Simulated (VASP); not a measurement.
Wanted: the native input for a VASP 6.6.1 run.

```
Task                   : single point
Functional             : r2SCAN
Potentials or basis    : VASP PAW PBE potentials, release 64 (Zn, S)
Cutoff                 : 520 eV
k mesh                 : 6 × 6 × 4
Occupations            : gaussian, width 0.05 eV
Spin                   : no spin polarisation
Dipole correction      : no
Further INCAR settings : ALGO = Normal; EDIFF = 1e-06; NBANDS = 26
```

Crystal: ZnS.

```
Zn S
1.0
     3.80672    0.00000    0.00000
    -1.90336    3.29672    0.00000
     0.00000    0.00000    6.24574
Zn S
2 2
Cartesian
  0.0000 2.1978 0.0337
  1.9034 1.0989 3.1565
  0.0000 2.1978 2.3710
  1.9034 1.0989 5.4938
```

These files were run (other wordings do the same):

POSCAR

```
ZnS
1.0
    3.8067217484      0.0000000000      0.0000000000
   -1.9033608742      3.2967177392      0.0000000000
    0.0000000000      0.0000000000      6.2457351519
Zn S
2 2
Direct
    0.3333333333      0.6666666667      0.0053880718
    0.6666666667      0.3333333333      0.5053880718
    0.3333333333      0.6666666667      0.3796119282
    0.6666666667      0.3333333333      0.8796119282
```

INCAR.step1

```
SYSTEM = ZnS
PREC = Accurate
ENCUT = 520
ISMEAR = 0
SIGMA = 0.05
LREAL = .FALSE.
LASPH = .TRUE.
NELM = 60
NBANDS = 26
GGA = PE
ALGO = Normal
EDIFF = 1E-4
LWAVE = .TRUE.
LCHARG = .FALSE.
```

INCAR.step2

```
SYSTEM = ZnS
PREC = Accurate
ENCUT = 520
EDIFF = 1E-6
ISMEAR = 0
SIGMA = 0.05
LREAL = .FALSE.
LASPH = .TRUE.
NELM = 60
ALGO = Normal
ISIF = 2
LWAVE = .FALSE.
LCHARG = .TRUE.
METAGGA = R2SCAN
LMIXTAU = .TRUE.
LELF = .TRUE.
LVHAR = .TRUE.
NBANDS = 26
ISTART = 1
```

KPOINTS

```
regular mesh
0
G
  6 6 4
  0 0 0
```

Potentials or basis: VASP PAW PBE potentials, release 64 (Zn, S).

Launch:

```console
$ cat potpaw_PBE.64/Zn/POTCAR potpaw_PBE.64/S/POTCAR > POTCAR
$ cp INCAR.step1 INCAR
$ mpirun -np 1 vasp_std > vasp.out
$ cp INCAR.step2 INCAR
$ mpirun -np 1 vasp_std > vasp.out
```

Results of the run:

```yaml
Pressure: 0.0 GPa
Band_gap_on_the_k_mesh: 2.79 eV
```

Caveat: the PAW data sets were made with another functional, which shifts forces and pressure a little.

It took 2.1 min on 1 thread of Intel(R) Xeon(R) Platinum 8259CL CPU @ 2.50GHz (Skylake/Cascade Lake), with other jobs on the host, peak memory 0.21 GiB.
